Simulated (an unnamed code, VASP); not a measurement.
**Two plane-wave programs on AlB2N3**

Contents of INCAR:

```
SYSTEM = AlB2N3
  ALGO = Normal
  EDIFF = 1E-6
  ENCUT = 600
  GGA = PE
  GGA_COMPAT = .FALSE.
  ISIF = 2
  ISMEAR = 0
  LASPH = .TRUE.
  LCHARG = .TRUE.
  LELF = .TRUE.
  LREAL = .FALSE.
  LVHAR = .TRUE.
  LWAVE = .FALSE.
  NBANDS = 21
  NELM = 120
  PREC = Accurate
  SIGMA = 0.1
```

File KPOINTS:

```
k-points
0
G
  8 8 8
  0 0 0
```

Contents of POSCAR:

```
AlB2N3
1.0
   -1.5394171900      1.5394171900      6.5311939900
    1.5394171900     -1.5394171900      6.5311939900
    1.5394171900      1.5394171900     -6.5311939900
Al B N
1 2 3
Direct
    0.5000000000      0.5000000000      0.0000000000
    0.8333333300      0.8333333300      0.0000000000
    0.1666666700      0.1666666700      0.0000000000
    0.0000000000      0.0000000000      0.0000000000
    0.6666666700      0.6666666700      0.0000000000
    0.3333333300      0.3333333300      0.0000000000
```

Input for the unnamed code:

```yaml
crystal:
  lattice:
    - [-1.53941719, 1.53941719, 6.53119399]
    - [1.53941719, -1.53941719, 6.53119399]
    - [1.53941719, 1.53941719, -6.53119399]
  atoms:
    - { symbol: Al, position: [0.5, 0.5, 0.0] }
    - { symbol: B, position: [0.83333333, 0.83333333, 0.0] }
    - { symbol: B, position: [0.16666667, 0.16666667, 0.0] }
    - { symbol: "N", position: [0.0, 0.0, 0.0] }
    - { symbol: "N", position: [0.66666667, 0.66666667, 0.0] }
    - { symbol: "N", position: [0.33333333, 0.33333333, 0.0] }
basis:
  ecutwfc: 420
kpoints:
  mp_grid: { grid: [8, 8, 8] }
hamiltonian:
  xc: pbe
scf:
  occupations: { method: gaussian, width: 0.1 }
  lower_state_search: "off"
output:
  forces: true
  stress: true
  eigenvalues: true
```

Alike in both runs: task single point; functional PBE; k mesh 8 × 8 × 8; occupations gaussian, width 0.1 eV; no spin polarisation.

|  | VASP | unnamed code |
| --- | --- | --- |
| version | VASP 6.6.1 | unnamed code |
| potentials or method | VASP PAW PBE potentials, release 64 (Al, B, N) | scalar-relativistic, plane waves, PAW |
| plane-wave cutoff (eV) | 600 | 420 |
| valence electrons in the cell | 24 | 24 |

```csv
,VASP,unnamed code,unnamed code less VASP
gap on the k mesh at the Fermi level (eV),none,none,-
rms of the force components (eV/Å),0.373,0.373,+0.0004
```

Atom by atom the forces differ by 0.001 eV/Å (rms over components). A gap of «none» marks a metal or a gap that the smearing closes.

The k mesh is coarse, so the values compare programs but aren't converged.

How long it took:

- unnamed code: 3.5 s of wall time on 1 thread of an Arm Neoverse V1, started by `dft run input.yaml --threads 1 --pin off --max-ram 2560MiB --backend cpu --events-out ev --progress --plain --runs-dir out`.

Each run was timed once on a host shared with other jobs, which can slow it. A run may also have computed things that aren't shown. The unnamed code was a development build. These times show the scale of the cost.
